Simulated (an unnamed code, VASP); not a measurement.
# Mg2ZnO3 in VASP and in the unnamed code

INCAR

```
ALGO     = Normal         # electronic algorithm
EDIFF    = 1E-6           # SCF threshold, eV
EDIFFG   = -0.005         # ionic threshold
ENCUT    = 600            # plane-wave cutoff, eV
GGA      = PS             # functional
IBRION   = 2              # ionic algorithm
ISIF     = 3              # what is computed and relaxed
ISMEAR   = 0              # smearing method
LASPH    = T              # aspherical terms in the spheres
LCHARG   = F              # write CHGCAR
LREAL    = F              # projectors in reciprocal space
LWAVE    = F              # write WAVECAR
NELM     = 80             # most SCF steps
NSW      = 100            # ionic steps
PREC     = Accurate       # precision mode
SIGMA    = 0.02           # smearing width, eV
```

KPOINTS

```
k-points
0
Gamma
  12 12 4
```

Contents of POSCAR:

```
Mg2ZnO3
1.0
    3.0329985910      0.0000000000      0.0000000000
   -1.5164992955      2.6266538294      0.0000000000
    0.0000000000      0.0000000000      7.4033160000
Mg Zn O
2 1 3
Direct
    0.3333333300      0.6666666700      0.6658000000
    0.6666666700      0.3333333300      0.3342000000
    0.0000000000      0.0000000000      0.0000000000
    0.3333333300      0.6666666700      0.1726190000
    0.6666666700      0.3333333300      0.8273810000
    0.0000000000      0.0000000000      0.5000000000
```

Input for the unnamed code:

```yaml
crystal:
  lattice:
    - [3.032998591, 0.0, 0.0]
    - [-1.5164992955, 2.6266538294, 0.0]
    - [0.0, 0.0, 7.403316]
  atoms:
    - { symbol: Mg, position: [0.33333333, 0.66666667, 0.6658] }
    - { symbol: Mg, position: [0.66666667, 0.33333333, 0.3342] }
    - { symbol: Zn, position: [0.0, 0.0, 0.0] }
    - { symbol: O, position: [0.33333333, 0.66666667, 0.172619] }
    - { symbol: O, position: [0.66666667, 0.33333333, 0.827381] }
    - { symbol: O, position: [0.0, 0.0, 0.5] }
basis:
  ecutwfc: 420
kpoints:
  mp_grid: { grid: [12, 12, 4] }
hamiltonian:
  xc: pbesol
scf:
  occupations: { method: gaussian, width: 0.02 }
output:
  forces: true
  stress: true
  eigenvalues: true
  write_density: true
  write_potential: true
  elf: true
  volumetric_format: npy
relax:
  adjacent_minimum: "off"
  f_tol: 0.005
  max_steps: 80
  cell: { stress_tol: 0.05 }
```

Alike in both runs: task relaxation of cell and atoms; functional PBEsol; k mesh 12 × 12 × 4; occupations gaussian, width 0.02 eV; no spin polarisation.

```csv
,VASP,unnamed code
version,VASP 6.6.1,unnamed code
potentials or method,"VASP PAW PBE potentials, release 64 (Mg, Zn, O)","scalar-relativistic, plane waves, PAW"
plane-wave cutoff (eV),600,420
valence electrons in the cell,34,50
```

VASP gave:

- gap on the k mesh at the Fermi level, each at its own relaxed structure (eV): 3.05
- relaxed volume (Å³/atom): 9.46
- relaxed length of the cell vector where the two differ most in proportion (Å): 2.995

Q: Estimate the unnamed code's values.

A: gap on the k mesh at the Fermi level, each at its own relaxed structure (eV): 3.06; relaxed volume (Å³/atom): 9.47; relaxed length of the cell vector where the two differ most in proportion (Å): 2.997.

VASP's potentials were made for PBE, not for PBEsol. VASP's potentials hold 34 valence electrons a cell and the unnamed code's 50, so a difference there can come from the potentials and not from the codes.

Cost of the runs:

- unnamed code: 16 s of wall time on 4 threads of an Arm Neoverse V2, started by `dft run input.yaml --threads 4 --pin off --max-ram 9216MiB --backend cpu --events-out ev --progress --plain --runs-dir out`.

Each time is that of a single run on a shared host, so it is rough. The unnamed code's time covers its whole relaxation, of 8 steps. The unnamed code was a development build. These times show the scale of the cost.
